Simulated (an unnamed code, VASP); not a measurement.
## KCl: VASP beside the unnamed code

File INCAR:

```
SYSTEM = KCl
ALGO     = Normal         ! electronic algorithm
EDIFF    = 1E-6           ! SCF threshold, eV
ENCUT    = 520            ! plane-wave cutoff, eV
GGA      = PS             ! functional
ISIF     = 2              ! what is computed and relaxed
ISMEAR   = 0              ! smearing method
LASPH    = .True.         ! aspherical terms in the spheres
LCHARG   = .False.        ! write CHGCAR
LREAL    = .False.        ! projectors in reciprocal space
LWAVE    = .False.        ! write WAVECAR
NBANDS   = 24             ! bands
NELM     = 60             ! most SCF steps
PREC     = Accurate       ! precision mode
SIGMA    = 0.05           ! smearing width, eV
```

The input KPOINTS:

```
k-points
0
Gamma
  6 6 6
  0 0 0
```

File POSCAR:

```
KCl
1.0
    0.0000000000     -3.1207041401     -3.1207041401
   -3.1207041401      0.0000000000     -3.1207041401
    3.1207041401      3.1207041401     -6.2414082803
K Cl
2 2
Direct
    0.4395217308      0.5872947629      0.4967459532
    0.0800025498      0.9061971436     -0.0032540468
    0.7392331991      0.7535889336      0.7535889336
    0.2392331991      0.2535889336      0.2535889336
```

Input for the unnamed code:

```yaml
crystal:
  lattice:
    - [0.0, -3.1207041401, -3.1207041401]
    - [-3.1207041401, 0.0, -3.1207041401]
    - [3.1207041401, 3.1207041401, -6.2414082803]
  atoms:
    - { symbol: K, position: [0.4395217308, 0.5872947629, 0.4967459532] }
    - { symbol: K, position: [0.0800025498, 0.9061971436, -0.0032540468] }
    - { symbol: Cl, position: [0.7392331991, 0.7535889336, 0.7535889336] }
    - { symbol: Cl, position: [0.2392331991, 0.2535889336, 0.2535889336] }
basis:
  ecutwfc: 420
kpoints:
  mp_grid: { grid: [6, 6, 6] }
hamiltonian:
  xc: pbesol
scf:
  occupations: { method: gaussian, width: 0.05 }
output:
  forces: true
  stress: true
  eigenvalues: true
```

Change from the starting cell: mode 4 frozen in at -0.363 Å and mode 9 at -0.045 Å (largest displacements).

Alike in both runs: task single point; functional PBEsol; k mesh 6 × 6 × 6; occupations gaussian, width 0.05 eV; no spin polarisation.

|  | VASP | unnamed code |
| --- | --- | --- |
| version | VASP 6.6.1 | unnamed code |
| potentials or method | VASP PAW PBE potentials, release 64 (K_sv, Cl) | scalar-relativistic, plane waves, PAW |
| plane-wave cutoff (eV) | 520 | 420 |
| valence electrons in the cell | 32 | 32 |

VASP gave:

```
gap on the k mesh at the Fermi level (eV)                     : 5.10
least direct gap on the mesh (eV)                             : 5.10
pressure (GPa)                                                : 1.2
traceless stress, the component that is largest in VASP (GPa) : -1.13
rms of the force components (eV/Å)                            : 0.269
```

**Question.** Estimate the unnamed code's values.

**Answer.** gap on the k mesh at the Fermi level (eV): 5.11; least direct gap on the mesh (eV): 5.11; pressure (GPa): 1.1; traceless stress, the component that is largest in VASP (GPa): -1.10; rms of the force components (eV/Å): 0.263.

VASP's potentials were made for PBE, not for PBEsol. Atom by atom the forces differ by 0.005 eV/Å (rms over components). The functional is the same, so the differences come from potentials, cutoffs and numerics.

Run times:

- unnamed code: 10 s of wall time on 1 thread of an Intel Xeon 6975P-C (Granite Rapids), started by `dft run input.yaml --threads 1 --pin off --max-ram 2048MiB --backend cpu --events-out ev --progress --plain --runs-dir out`.

Each time is that of a single run on a shared host, so it is rough. A run may also have computed things that aren't shown. The unnamed code was a development build. These times show the scale of the cost.
